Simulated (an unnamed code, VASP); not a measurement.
**La in VASP and in the unnamed code**

File INCAR:

```
PREC = Accurate
ENCUT = 520
EDIFF = 1E-7
ISMEAR = -1
SIGMA = 0.01
LREAL = F
LASPH = T
NELM = 60
ALGO = Normal
ISIF = 2
LWAVE = F
LCHARG = F
NBANDS = 30
```

Contents of KPOINTS:

```
Automatic mesh
0
Gamma
  10 10 3
```

The input POSCAR:

```
La
1.0
    3.5996230182      0.0000000000      0.0000000000
   -1.7998115091      3.1173649778      0.0000000000
    0.0000000000      0.0000000000     11.5524372057
La
4
Direct
    0.0000000000      1.0000000000      0.0000000000
    1.0000000000      1.0000000000      0.5000000000
    0.3333333333      0.6666666667      0.7500000000
    0.6666666667      0.3333333333      0.2500000000
```

Input for the unnamed code:

```yaml
crystal:
  lattice:
    - [3.5996230182, 0.0, 0.0]
    - [-1.7998115091, 3.1173649778, 0.0]
    - [0.0, 0.0, 11.5524372057]
  atoms:
    - { symbol: La, position: [0.0, 1.0, 0.0] }
    - { symbol: La, position: [1.0, 1.0, 0.5] }
    - { symbol: La, position: [0.3333333333, 0.6666666667, 0.75] }
    - { symbol: La, position: [0.6666666667, 0.3333333333, 0.25] }
hamiltonian:
  xc: lda
  pseudopotentials:
    kind: paw
    paw:
      La: "pseudopotentials/La.paw"
basis:
  ecutwfc: 420
  fft_grid_basis: typed
kpoints:
  mp_grid: { grid: [10, 10, 3], shift: [0, 0, 0] }
magnetization:
  spin_polarized: false
scf:
  occupations: { method: fermi_dirac, width: 0.01 }
  lower_state_search: "off"
output:
  stress: true
```

Alike in both runs: task single point; functional LDA; k mesh 10 × 10 × 3; occupations fermi-dirac, width 0.01 eV; no spin polarisation.

```csv
,VASP,unnamed code
version,VASP 6.6.1,unnamed code
potentials or method,"VASP PAW LDA potentials, release 64 (La), cutoff 520 eV","plane waves (420 eV) with PAW, scalar-relativistic"
valence electrons in the cell,44,44
```

|  | VASP | unnamed code | unnamed code less VASP |
| --- | --- | --- | --- |
| pressure (GPa) | -0.2 | -0.1 | +0.10 |
| traceless stress, the component that is largest in VASP (GPa) | -0.09 | -0.08 | +0.005 |

LDA's correlation is that of Perdew and Zunger in VASP and of Perdew and Wang (1992) in the unnamed code.

Spin-orbit coupling is off throughout.

How long it took:

- unnamed code: 3.9 s of wall time on 2 threads of an Arm Neoverse V1, started by `dft run input.yaml --threads 2 --pin off --max-ram 5120MiB --backend cpu --events-out ev --progress --plain --runs-dir out`.

Each run was timed once on a shared host, so it is rough. A time includes anything else that the run computed. The unnamed code was a development build. These times show the scale of the cost.
